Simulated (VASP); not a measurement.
# C (Cmmm) in VASP: a series of runs

Runs on C. Level: PBE+D3(BJ). Tasks: single point.

Everything below comes from runs of VASP 6.6.1. Logs are shortened: lines on timing, memory, paths and dates and some standing lists are left out, and cuts for length are marked.

## (1) The cell of the first run

Symmetry: Cmmm, No. 65, orthorhombic system. Conventional cell: a = 2.444 Å, b = 4.233 Å, c = 3.542 Å, α = 90.00°, β = 90.00°, γ = 90.00°. C (site symmetry m2m) has 3 C at 1.37 to 1.43 Å within 1.8 Å.

## (2) Single point, PBE+D3(BJ) (atoms displaced along a vibrational mode, the cell strained)

The input, INCAR:

```
PREC = Accurate ; ENCUT = 520
EDIFF = 1E-6 ; ISMEAR = 0
SIGMA = 0.15 ; LREAL = F
LASPH = T ; NELM = 60
ALGO = Normal ; ISIF = 2
LWAVE = F ; LCHARG = F
GGA = PE ; IVDW = 12
NBANDS = 11
```

The input, KPOINTS:

```
regular mesh
0
Gamma
  21 21 12
```

The input, POSCAR:

```
C
1.0
    2.4442033754      0.0000000000      0.0000000000
   -1.2221016877      2.1167422151      0.0000000000
    0.0000000000      0.0000000000      3.5423224241
C
2
Direct
    0.3380183630      0.6760367259      0.0000000000
    0.6619816370      0.3239632741      0.0000000000
```

Potentials or basis: VASP PAW PBE potentials, release 64 (C).

On the command line:

```
cat potpaw_PBE.64/C/POTCAR > POTCAR
mpirun -np 1 vasp_std > vasp.out
```

OUTCAR:

```text
PREC = Accurate
   ENCUT = 520
   EDIFF = 1E-6
   ISMEAR = 0
   LREAL = F
   LASPH = T
   NELM = 60
   ISIF = 2
   GGA = PE
   IVDW = 12
 IVDW          = 12

 ion  position               nearest neighbor table
   1  0.338  0.676  0.000-   2 1.37   2 1.43   2 1.43
   2  0.662  0.324  0.000-   1 1.37   1 1.43   1 1.43

  LATTYP: Found a hexagonal cell.
 ALAT       =     2.4442033754
 C/A-ratio  =     1.4492748270

  Lattice vectors:

 A1 = (   2.4442033754,   0.0000000000,   0.0000000000)
 A2 = (  -1.2221016877,   2.1167422151,   0.0000000000)
 A3 = (   0.0000000000,   0.0000000000,   3.5423224241)

Analysis of symmetry for initial positions (statically):
=====================================================================
 Subroutine PRICEL returns:
 Original cell was already a primitive cell.

 Routine SETGRP: Setting up the symmetry group for a
 hexagonal supercell.

 Subroutine GETGRP returns: Found  8 space group operations
 (whereof  8 operations were pure point group operations)
 out of a pool of 24 trial point group operations.

The static configuration has the point symmetry D_2h.

Analysis of symmetry for dynamics (positions and initial velocities):
=====================================================================
 Subroutine PRICEL returns:
 Original cell was already a primitive cell.

 Routine SETGRP: Setting up the symmetry group for a
 hexagonal supercell.

 Subroutine GETGRP returns: Found  8 space group operations
 (whereof  8 operations were pure point group operations)
 out of a pool of 24 trial point group operations.

The dynamic configuration has the point symmetry D_2h.

 Subroutine INISYM returns: Found  8 space group operations
 (whereof  8 operations are pure point group operations),
 and found     1 'primitive' translations

----------------------------------------------------------------------------------------

                                     Primitive cell

  volume of cell :      18.3271

  direct lattice vectors                    reciprocal lattice vectors
     2.444203375  0.000000000  0.000000000     0.409131257  0.236212042  0.000000000
    -1.222101688  2.116742215  0.000000000     0.000000000  0.472424083  0.000000000
     0.000000000  0.000000000  3.542322424     0.000000000  0.000000000  0.282300672

  length of vectors
     2.444203375  2.444203375  3.542322424     0.472424083  0.472424083  0.282300672

  position of ions in fractional coordinates (direct lattice)
     0.338018363  0.676036726  0.000000000
     0.661981637  0.323963274  0.000000000

  ion indices of the primitive-cell ions
   primitive index   ion index
                 1           1
                 2           2

----------------------------------------------------------------------------------------

 KPOINTS: regular mesh

Automatic generation of k-mesh.
 Grid dimensions read from file:
 generate k-points for:   21   21   12

 Generating k-lattice:

  Cartesian coordinates                     Fractional coordinates (reciprocal lattice)
     0.019482441  0.011248192  0.000000000     0.047619048  0.000000000  0.000000000
     0.000000000  0.022496385  0.000000000     0.000000000  0.047619048  0.000000000
     0.000000000  0.000000000  0.023525056     0.000000000  0.000000000  0.083333333

  Length of vectors
     0.022496385  0.022496385  0.023525056

  Shift w.r.t. Gamma in fractional coordinates (k-lattice)
     0.000000000  0.000000000  0.000000000

 Subroutine IBZKPT returns following result:
 ===========================================

 Found    847 irreducible k-points:

 Following reciprocal coordinates:
            Coordinates               Weight
  0.000000  0.000000  0.000000      1.000000
  0.047619 -0.000000  0.000000      4.000000
  0.000000  0.047619  0.000000      2.000000
  0.095238 -0.000000  0.000000      4.000000
  0.000000  0.095238  0.000000      2.000000
  0.142857 -0.000000  0.000000      4.000000
[... 16 lines left out ...]
 -0.095238  0.047619  0.000000      2.000000
  0.095238  0.047619  0.000000      4.000000
 [... further k-points ...]
   k-points           NKPTS =    847   k-points in BZ     NKDIM =    847   number of bands    NBANDS=     11
   number of dos      NEDOS =    301   number of ions     NIONS =      2
   total plane-waves  NPLWV =   9072
   dimension x,y,z NGX =    18 NGY =   18 NGZ =   28
   dimension x,y,z NGXF=    36 NGYF=   36 NGZF=   56
   ions per type =               2
   NGX,Y,Z   is equivalent  to a cutoff of  12.24, 12.24, 13.14 a.u.
   NGXF,Y,Z  is equivalent  to a cutoff of  24.49, 24.49, 26.28 a.u.
 SYSTEM =  unknown system
   PREC   = accura    normal or accurate (medium, high low for compatibility)
   ISTART =      0    job   : 0-new  1-cont  2-samecut
   ICHARG =      2    charge: 1-file 2-atom 10-const
   ISPIN  =      1    spin polarized calculation?
   LNONCOLLINEAR =      F non collinear calculations
   LSORBIT =      F    spin-orbit coupling
   LASPH  =      T    aspherical Exc in radial PAW
   ENCUT  =  520.0 eV  38.22 Ry    6.18 a.u.   4.54  4.54  6.59*2*pi/ulx,y,z
   NELM   =     60;   NELMIN=  2; NELMDL= -5     # of ELM steps
   EDIFF  = 0.1E-05   stopping-criterion for ELM
   LREAL  =      F    real-space projection
[... 7 lines left out ...]
   TEBEG  =    0.0;   TEEND  =   0.0 temperature during run
   PSTRESS=    0.0 pullay stress
   NELECT =       8.0000    total number of electrons
   NUPDOWN=      -1.0000    fix difference up-down
   EMIN   =  10.00;   EMAX   =-10.00  energy-range for DOS
   EFERMI =   0.00;   METHOD = LEGACY
   ISMEAR =     0;   SIGMA  =   0.15  broadening in eV -4-tet -1-fermi 0-gaus
   EFERMI_NEDOS =   21; number of points for ismear=-14 and -15
   IALGO  =     38    algorithm
   IMIX   =      4    mixing-type and parameters
     AMIX     =   0.40;   BMIX     =  1.00
     AMIX_MAG =   1.60;   BMIX_MAG =  1.00
  volume/ion in A,a.u.               =       9.16        61.84
  Fermi-wavevector in a.u.,A,eV,Ry     =   1.241863  2.346781 20.983228  1.542224
  Thomas-Fermi vector in A             =   2.376242
   LORBIT       =      0    0 simple, 1 ext, 2 COOP (PROOUT), +10 PAW based schemes
   GGA     = PE    functional components
   LHFCALC =     F    Hartree Fock is set to
   AEXX    =    0.0000 exact exchange contribution
   IVDW    =    12    specifies the selected vdW correction
   LEPSILON=     F    determine dielectric tensor
   LRPA    =     F    only Hartree local field effects (RPA)
 non-spin polarized calculation
 Gauss-broadening in eV      SIGMA  =   0.15
  energy-cutoff  :      520.00
  volume of cell :       18.33
 maximum number of plane-waves:       506
   NGX =  9   NGY =  9   NGZ = 13

 number of electron       8.0000000 magnetization

 Free energy of the ion-electron system (eV)
  ---------------------------------------------------
  ext. energy  EPLUGINS =         0.00000000
  ---------------------------------------------------
  free energy    TOTEN  =       -18.36629378 eV

  energy without entropy =      -18.36590342  energy(sigma->0) =      -18.36609860

 E-fermi :   4.3780     XC(G=0):  -9.9831

 val. band max:        4.3333901213   @ k =   0.3333   0.3333   0.1667
 cond. band min:       4.4129919922   @ k =   0.3333   0.3333   0.3333
 fundamental gap:      0.0796018709
 Fermi energy:         4.3779885621

 k-point     1 :       0.0000    0.0000    0.0000
  band No.  band energies     occupation
      1     -15.4388      2.00000
      2      -2.6368      2.00000
      3       0.7643      2.00000
      4       1.9749      2.00000
      5       8.1693      0.00000
      6      12.0644      0.00000
      7      13.6240      0.00000
      8      16.2949      0.00000
      9      17.3799      0.00000
     10      26.9072      0.00000
     11      28.2824      0.00000

 k-point     2 :       0.0476   -0.0000    0.0000
  band No.  band energies     occupation
      1     -15.3839      2.00000
      2      -2.5736      2.00000
      3       0.6289      2.00000
      4       1.7623      2.00000
      5       8.2362      0.00000
      6      12.1492      0.00000
      7      13.8286      0.00000
      8      16.1142      0.00000
      9      17.4579      0.00000
     10      27.0743      0.00000
     11      28.1887      0.00000

 k-point     3 :       0.0000    0.0476    0.0000
  band No.  band energies     occupation
      1     -15.3843      2.00000
      2      -2.5722      2.00000
      3       0.5637      2.00000
      4       1.8330      2.00000
      5       8.2374      0.00000
      6      12.3263      0.00000
      7      13.6082      0.00000
      8      16.0977      0.00000
      9      17.4853      0.00000
     10      27.0862      0.00000
     11      28.2371      0.00000

 k-point     4 :       0.0952   -0.0000    0.0000
  band No.  band energies     occupation
      1     -15.2194      2.00000
      2      -2.3849      2.00000
      3       0.2224      2.00000
      4       1.2027      2.00000
      5       8.4380      0.00000
      6      12.3304      0.00000
      7      14.4270      0.00000
      8      15.5924      0.00000
      9      17.7127      0.00000
     10      27.5193      0.00000
     11      27.8595      0.00000
[... 239 lines left out ...]
 k-point    22 :       0.0476    0.0476    0.0000
  band No.  band energies     occupation
      1     -15.2750      2.00000
      2      -2.4448      2.00000
      3       0.2395      2.00000
      4       1.5044      2.00000
      5       8.3730      0.00000
      6      12.6052      0.00000
      7      13.8219      0.00000
      8      15.7326      0.00000
      9      17.6804      0.00000
     10      27.4052      0.00000
     11      28.0632      0.00000

 k-point    23 :      -0.0952    0.0476    0.0000
  band No.  band energies     occupation
      1     -15.2737      2.00000
      2      -2.4492      2.00000
      3       0.4310      2.00000
      4       1.2997      2.00000
      5       8.3691      0.00000
      6      12.1706      0.00000
      7      14.3788      0.00000
      8      15.7793      0.00000
      9      17.6011      0.00000
     10      27.3705      0.00000
     11      27.9139      0.00000

 k-point    24 :       0.0952    0.0476    0.0000
  band No.  band energies     occupation
      1     -15.0566      2.00000
      2      -2.1927      2.00000
      3      -0.3269      2.00000
      4       0.8858      2.00000
      5       8.6444      0.00000
      6      12.8081      0.00000
      7      14.5009      0.00000
      8      15.0591      0.00000
      9      18.0833      0.00000
     10      27.5741      0.00000
     11      27.9071      0.00000

 [... further k-points ...]

------------------------ aborting loop because EDIFF is reached ----------------------------------------

 Edisp (eV)   -0.29308

 E8    (eV) :    -0.0824

  FORCE on cell =-STRESS in cart. coord.  units (eV):
  Direction    XX          YY          ZZ          XY          YZ          ZX
  --------------------------------------------------------------------------------------
  -------------------------------------------------------------------------------------
  Total       0.86298     2.01671     0.01155     0.00000     0.00000     0.00000
  in kB      75.44276   176.30362     1.00931     0.00000     0.00000     0.00000
  external pressure =       84.25 kB  Pullay stress =        0.00 kB

 VOLUME and BASIS-vectors are now :
 -----------------------------------------------------------------------------
  energy-cutoff  :      520.00
  volume of cell :       18.33
      direct lattice vectors                 reciprocal lattice vectors
     2.444203375  0.000000000  0.000000000     0.409131257  0.236212042  0.000000000
    -1.222101688  2.116742215  0.000000000     0.000000000  0.472424083  0.000000000
     0.000000000  0.000000000  3.542322424     0.000000000  0.000000000  0.282300672

 POSITION                                       TOTAL-FORCE (eV/Angst)
 -----------------------------------------------------------------------------------
      0.00000      1.43100      0.00000        -0.000000     -2.393414      0.000000
      1.22210      0.68575      0.00000         0.000000      2.393414     -0.000000
 -----------------------------------------------------------------------------------
    total drift:                               -0.000000      0.000000      0.000000

  FREE ENERGIE OF THE ION-ELECTRON SYSTEM (eV)
  ---------------------------------------------------
  free  energy   TOTEN  =       -18.6593765497 eV

  energy  without entropy=      -18.6589861893  energy(sigma->0) =      -18.65918137
```

Wall time 64 s (1 thread of Intel Xeon Platinum 8559C (Emerald Rapids), shared host); peak memory 0.24 GiB.

What came out:

| Quantity | Value |
| --- | --- |
| Free energy | -18.6594 eV |
| Pressure | 8.4 GPa |
| Largest force | 2.393 eV/Å |
| Band gap on the k mesh | zero (bands 4 and 5 overlap by 0.40 eV) |
| Dispersion energy per atom | -0.147 eV |

Forces in eV/Å, atoms in the order of the input:
```
C    0.000 -2.393  0.000
C    0.000  2.393  0.000
```

Stress tensor (GPa, compression positive):
```
 7.54  0.00  0.00
 0.00 17.63  0.00
 0.00  0.00  0.10
```

Caveat: the cell differs from its parent crystal (atoms displaced along a vibrational mode, the cell strained); the stress differs along the axes, from 0 to 18 GPa; forces of over 1 eV/Å act on the atoms, so gaps and moduli don't describe the material at rest.

## (3) Single point, PBE+D3(BJ) (atoms displaced along a vibrational mode, the cell strained)

The input, INCAR:

```
ALGO = Normal
EDIFF = 1E-7
ENCUT = 520
GGA = PE
ISIF = 2
ISMEAR = 0
IVDW = 12
LASPH = T
LCHARG = T
LELF = T
LREAL = F
LVHAR = T
LWAVE = F
NBANDS = 11
NELM = 60
PREC = Accurate
SIGMA = 0.15
```

The input, KPOINTS:

```
k-points
0
Gamma
  21 21 12
```

The input, POSCAR:

```
C
1.0
    2.4442033754      0.0000000000      0.0000000000
   -1.2221016877      2.1167422151      0.0000000000
    0.0000000000      0.0000000000      3.5423224241
C
2
Direct
    0.3192782444      0.6385564889      0.0000000000
    0.6807217556      0.3614435111      0.0000000000
```

Potentials or basis: VASP PAW PBE potentials, release 64 (C).

On the command line:

```
cat potpaw_PBE.64/C/POTCAR > POTCAR
mpirun -np 1 vasp_std > vasp.out
```

Run time: 73 s. Hardware: 1 thread of Intel Xeon Platinum 8559C (Emerald Rapids), shared host; peak memory 0.24 GiB.

Results (log left out):

| Quantity | Value |
| --- | --- |
| Free energy | -18.3409 eV |
| Pressure | 13.2 GPa |
| Largest force | 5.784 eV/Å |
| Band gap on the k mesh | zero (bands 4 and 5 overlap by 0.41 eV) |
| Dispersion energy per atom | -0.147 eV |

Forces in eV/Å, atoms in the order of the input:
```
C    0.000  5.784  0.000
C    0.000 -5.784  0.000
```

Stress tensor (GPa, compression positive):
```
33.12  0.00  0.00
 0.00  6.50  0.00
 0.00  0.00 -0.03
```

Levels at points of the mesh, in eV from the Fermi level:
| k point | band 2 | band 3 | band 4 | band 5 | band 6 | band 7 |
| --- | --- | --- | --- | --- | --- | --- |
| (0.00, 0.00, 0.00) | -6.97 | -4.71 | -0.99 | 3.89 | 6.20 | 10.96 |
| (0.00, 0.00, 0.50) | -8.43 | -4.69 | -0.95 | 6.25 | 9.29 | 11.04 |

Caveat: the cell differs from its parent crystal (atoms displaced along a vibrational mode, the cell strained); the stress differs along the axes, from -0 to 33 GPa; forces of over 1 eV/Å act on the atoms, so gaps and moduli don't describe the material at rest.

## (4) Single point, PBE+D3(BJ) (atoms displaced along a vibrational mode, the cell strained)

The input, INCAR:

```
PREC = Accurate ; ENCUT = 520
EDIFF = 1E-6 ; ISMEAR = 0
SIGMA = 0.15 ; LREAL = F
LASPH = T ; NELM = 60
ALGO = Normal ; ISIF = 2
LWAVE = F ; LCHARG = F
GGA = PE ; IVDW = 12
NBANDS = 11
```

The input, KPOINTS:

```
Automatic mesh
0
Gamma
  21 21 12
```

The input, POSCAR:

```
C
1.0
    2.4442033754      0.0000000000      0.0000000000
   -1.2221016877      2.1167422151      0.0000000000
    0.0000000000      0.0000000000      3.5423224241
C
2
Direct
    0.3473884222      0.6947768445      0.0000000000
    0.6526115778      0.3052231555      0.0000000000
```

On the command line:

```
cat potpaw_PBE.64/C/POTCAR > POTCAR
mpirun -np 1 vasp_std > vasp.out
```

It took 65 s on 1 thread of Intel Xeon Platinum 8559C (Emerald Rapids), shared host; peak memory 0.24 GiB.

It converged, with:

```yaml
Free_energy: -18.2607 eV
Pressure: 15.0 GPa
Largest_force: 7.838 eV/Å
Band_gap_on_the_k_mesh: zero (bands 4 and 5 overlap by 0.85 eV)
Dispersion_energy_per_atom: -0.147 eV
```

Forces on the atoms (eV/Å):
```
C    0.000 -7.838  0.000
C    0.000  7.838  0.000
```

Stress tensor (GPa, compression positive):
```
 5.46  0.00  0.00
 0.00 39.57  0.00
 0.00  0.00 -0.10
```

Levels at points of the mesh, in eV from the Fermi level:
```csv
k point,band 1,band 2,band 3,band 4,band 5,band 6,band 7,band 8
"(0.00, 0.00, 0.00)",-19.61,-6.84,-4.48,-0.92,4.02,6.37,10.70,12.26
"(0.00, 0.00, 0.50)",-19.42,-8.30,-4.45,-0.89,6.42,9.42,10.80,11.99
```

Caveat: the cell differs from its parent crystal (atoms displaced along a vibrational mode, the cell strained); the stress differs along the axes, from -0 to 40 GPa; forces of over 1 eV/Å act on the atoms, so gaps and moduli don't describe the material at rest.

## (5) Single point, PBE+D3(BJ) (atoms displaced along a vibrational mode, the cell strained)

The input, INCAR:

```
SYSTEM = C
PREC = Accurate
ENCUT = 520
EDIFF = 1E-6
ISMEAR = 0
SIGMA = 0.15
LREAL = .False.
LASPH = .True.
NELM = 100
ALGO = Normal
ISIF = 2
LWAVE = .False.
LCHARG = .False.
GGA = PE
IVDW = 12
NBANDS = 11
```

The input, KPOINTS:

```
Automatic mesh
0
Gamma
  21 21 12
  0 0 0
```

The input, POSCAR:

```
C
1.0
    2.4442033754      0.0000000000      0.0000000000
   -1.2221016877      2.1167422151      0.0000000000
    0.0000000000      0.0000000000      3.5423224241
C
2
Direct
    0.3286483037      0.6572966074      0.0000000000
    0.6713516963      0.3427033926      0.0000000000
```

On the command line:

```
cat potpaw_PBE.64/C/POTCAR > POTCAR
mpirun -np 1 vasp_std > vasp.out
```

Wall time 62 s (1 thread of Intel Xeon Platinum 8559C (Emerald Rapids), shared host); peak memory 0.24 GiB.

It converged, with:

```yaml
Free_energy: -18.6623 eV
Pressure: 8.4 GPa
Largest_force: 2.171 eV/Å
Band_gap_on_the_k_mesh: zero (bands 4 and 5 overlap by 0.43 eV)
Dispersion_energy_per_atom: -0.147 eV
```

Forces in eV/Å, atoms in the order of the input:
```
C    0.000  2.171  0.000
C    0.000 -2.171  0.000
```

Stress tensor (GPa, compression positive):
```
17.19  0.00  0.00
 0.00  7.79  0.00
 0.00  0.00  0.10
```

Levels at points of the mesh, in eV from the Fermi level:
```csv
k point,band 1,band 2,band 3,band 4,band 5,band 6,band 7,band 8
"(0.00, 0.00, 0.00)",-19.82,-7.02,-3.62,-2.40,3.79,7.68,9.27,11.91
"(0.00, 0.00, 0.50)",-19.62,-8.48,-3.61,-2.37,7.73,9.26,9.34,11.65
```

Caveat: the cell differs from its parent crystal (atoms displaced along a vibrational mode, the cell strained); the stress differs along the axes, from 0 to 17 GPa; forces of over 1 eV/Å act on the atoms, so gaps and moduli don't describe the material at rest.

## (6) The runs side by side

| cell | gap on the mesh (eV) | pressure (GPa) | largest force (eV/Å) |
| --- | --- | --- | --- |
| as given, atomic positions A | none | 8.4 | 2.39 |
| as given, atomic positions B | none | 13.2 | 5.78 |
| as given, atomic positions C | none | 15.0 | 7.84 |
| as given, atomic positions D | none | 8.4 | 2.17 |

Alike in all rows: task single point; level PBE+D3(BJ); potentials or basis VASP PAW PBE potentials, release 64 (C); no spin polarisation; k mesh 21 × 21 × 12; cutoff (eV) 520; smearing gaussian 0.15 eV.

Caveats: forces of over 1 eV/Å act on the atoms, so gaps and moduli don't describe the material at rest; the stress differs along the axes, from 0 to 18 GPa (at least some runs); the stress differs along the axes, from -0 to 33 GPa (at least some runs); the stress differs along the axes, from -0 to 40 GPa (at least some runs); the stress differs along the axes, from 0 to 17 GPa (at least some runs).

Total energies depend on the potentials used, so only differences within one code and one set of settings carry meaning.

The gap in the log of VASP goes by the Fermi energy; the results here count the filled bands.